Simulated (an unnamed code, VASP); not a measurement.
ZnF2 in VASP and in the unnamed code

```xyz
3
Lattice="0.0000 2.4927 2.4927 2.4927 0.0000 2.4927 2.4927 2.4927 0.0000" Properties=species:S:1:pos:R:3 pbc="T T T"
Zn    0.0000    0.0000    0.0000
F     1.2463    1.2463    1.2463
F     3.7390    3.7390    3.7390
```

Alike in both runs: task single point; functional PBE; k mesh 6 × 6 × 6; no spin polarisation.

|  | VASP | unnamed code |
| --- | --- | --- |
| version | VASP 6.6.1 | unnamed code |
| potentials or method | VASP PAW PBE potentials, release 64 (Zn, F) | plane waves, PAW |
| plane-wave cutoff (eV) | 600 | 420 |
| occupations | gaussian, width 0.01 eV | fixed |
| valence electrons in the cell | 26 | 26 |

```tsv
	VASP	unnamed code	unnamed code less VASP
gap on the k mesh at the Fermi level (eV)	3.54	3.58	+0.046
```

How long it took:

|  | VASP | unnamed code |
| --- | --- | --- |
| wall time | not given | 1.8 s |
| run on | 1 core | 4 threads |
| processor | Intel Xeon 6975P-C (Granite Rapids) | Arm Neoverse V2 |
| launch command | `mpirun -np 1 vasp_std > vasp.out` | `dft run input.yaml --threads 4 --pin off --max-ram 3686MiB --backend cpu --events-out ev --progress --plain --runs-dir out` |

Each time is that of a single run on a shared host, so it is rough. A time includes anything else that the run computed. The unnamed code was a development build.
